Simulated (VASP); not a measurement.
Runs of VASP 6.6.1 on CsI. The structure is that of space group Pm-3m (No. 221), or close to it. The cells are those of the table. 

| task | level | spin | cell | k mesh | cutoff (eV) | grid for exact exchange (PRECFOCK) | share of exact exchange | gap on the mesh (eV) | pressure (GPa) |
| --- | --- | --- | --- | --- | --- | --- | --- | --- | --- |
| relaxation of cell and atoms | RPBE | off | relaxed from a = 4.567 Å, 2 atoms | 6 × 6 × 6 | 500 | - | - | 3.63 | 0.0 |
| single point | PBE | off | a = 4.666 Å, 2 atoms | 6 × 6 × 6 | 500 | - | - | 3.68 | 0.0 |
| single point | RPBE | off | a = 4.866 Å, 2 atoms | 6 × 6 × 6 | 500 | - | - | 3.63 | 0.0 |
| single point | PBEsol | off | a = 4.503 Å, 2 atoms | 6 × 6 × 6 | 500 | - | - | (a) | 0.1 |
| single point | PBE0 | non-collinear, zero start, SOC | a = 4.567 Å, 2 atoms | 3 × 3 × 3 | 400 | Normal | 0.25 | - | 0.5 |

Alike in all rows: potentials or basis VASP PAW PBE potentials, release 64 (Cs_sv, I); smearing fermi-dirac 0.05 eV.

Task: Fill in the values left out.

Result: (a) 3.84.

Caveats: some runs use coarse meshes; the PAW data sets were made with another functional, which shifts forces and pressure a little (at least some runs); spin-orbit coupling is left out, which moves the levels of the heavy elements (at least some runs).

A k mesh can miss the band edges, and rows without SOC leave out spin-orbit coupling on Cs, I.

Wall time of the runs with 2 atoms in the input: PBEsol single point, 31 s; PBE single point, 35 s; RPBE single point, 40 s; RPBE cell relaxation, 2 min; PBE0 single point with spin-orbit coupling, 4.3 min. They ran on one MPI rank of AMD EPYC 7R43 (Zen 3) or Intel Xeon Platinum 8259CL (Skylake/Cascade Lake). The times give a sense of scale, and aren't a controlled comparison. The hosts were shared with other jobs, which can slow a run.
